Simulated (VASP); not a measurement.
Crystal: Al.

```xyz
2
Lattice="0.0000 3.0231 3.0231 3.0231 0.0000 3.0231 3.0231 3.0231 0.0000" Properties=species:S:1:pos:R:3 pbc="T T T"
Al    0.0000    0.0000    0.0000
Al    1.5115    1.5115    1.5115
```

This isn't the form of Al at room conditions, which is fcc.

Base run:

| Quantity | Value |
| --- | --- |
| Program | VASP 6.6.1 |
| Functional | PBEsol |
| Potentials or basis | VASP PAW PBE potentials, release 64 (Al) |
| Cutoff | 400 eV |
| k mesh | 9 × 9 × 9 |
| Occupations | fermi-dirac, width 0.08 eV |
| Spin | no spin polarisation |

Its results: band gap on the k mesh zero (bands 3 and 4 overlap by 3.12 eV); pressure -0.9 GPa.

Task: The run is repeated on the same cell with these changes: functional from PBEsol to r2SCAN; cutoff from 400 eV to 440 eV. What comes out?

Result: Band gap on the k mesh zero (bands 3 and 4 overlap by 3.27 eV); pressure -0.5 GPa.

Caveats: the PAW data sets were made with another functional, which shifts forces and pressure a little.

Run times: of two timed runs behind this (inputs of 2 atoms), the shorter needed 10 s of wall time and the longer 69 s, on one MPI rank of Intel Xeon 8481C. Launch command: `mpirun -np 1 vasp_std > vasp.out`. The hosts were shared with other jobs, which can slow a run.
